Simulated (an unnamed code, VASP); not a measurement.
# Two plane-wave programs on HfO2

```xyz
12
Lattice="-2.5575 -2.5575 0.0000 2.5575 -2.5575 0.0000 -0.2557 -0.2557 10.2300" Properties=species:S:1:pos:R:3 pbc="T T T"
Hf    0.0000    0.0000    9.5906
Hf    0.0000   -2.5575    1.9181
Hf    0.0000    0.0000    4.4756
Hf    0.0000   -2.5575    7.0331
O    -1.2788   -1.2788    0.6394
O     1.2788   -1.2788    3.1969
O    -1.2787   -1.2787    5.7544
O     1.2788   -1.2787    8.3119
O    -1.2788   -1.2788    3.1969
O     1.2788   -1.2788    5.7544
O    -1.2788   -1.2788    8.3119
O     1.2788   -1.2788    0.6394
```

Alike in both runs: task single point; functional PBE; k mesh 6 × 6 × 3; occupations gaussian, width 0.05 eV; no spin polarisation.

|  | VASP | unnamed code |
| --- | --- | --- |
| version | VASP 6.6.1 | unnamed code |
| potentials or method | VASP PAW PBE potentials, release 64 (Hf_pv, O) | scalar-relativistic, plane waves, PAW |
| plane-wave cutoff (eV) | 600 | 420 |
| valence electrons in the cell | 88 | 152 |

|  | VASP | unnamed code | unnamed code less VASP |
| --- | --- | --- | --- |
| gap on the k mesh at the Fermi level (eV) | 3.74 | 3.73 | -0.006 |
| least direct gap on the mesh (eV) | 3.76 | 3.76 | -0.005 |
| pressure (GPa) | -4.2 | -0.4 | +3.73 |
| traceless stress, the component that is largest in VASP (GPa) | 2.78 | 2.86 | +0.081 |
| rms of the force components (eV/Å) | 0.559 | 0.571 | +0.0117 |

Atom by atom the forces differ by 0.018 eV/Å (rms over components). The functional is the same, so the differences come from potentials, cutoffs and numerics. VASP's potentials hold 88 valence electrons a cell and the unnamed code's 152, so a difference there can come from the potentials and not from the codes.

Neither program's run includes spin-orbit coupling.

Run times:

|  | VASP | unnamed code |
| --- | --- | --- |
| wall time | not given | 15 s |
| run on | 1 core | 2 threads |
| processor | Intel Xeon 6975P-C (Granite Rapids) | Intel Xeon Platinum 8488C (Sapphire Rapids) |
| launch command | `mpirun -np 1 vasp_std > vasp.out` | `dft run input.yaml --threads 2 --pin off --max-ram 5120MiB --backend cpu --events-out ev --progress --plain --runs-dir out` |

Each time is that of a single run on a host shared with other jobs, which can slow it. A time includes anything else that the run computed. The unnamed code was a development build. These times show the scale of the cost.
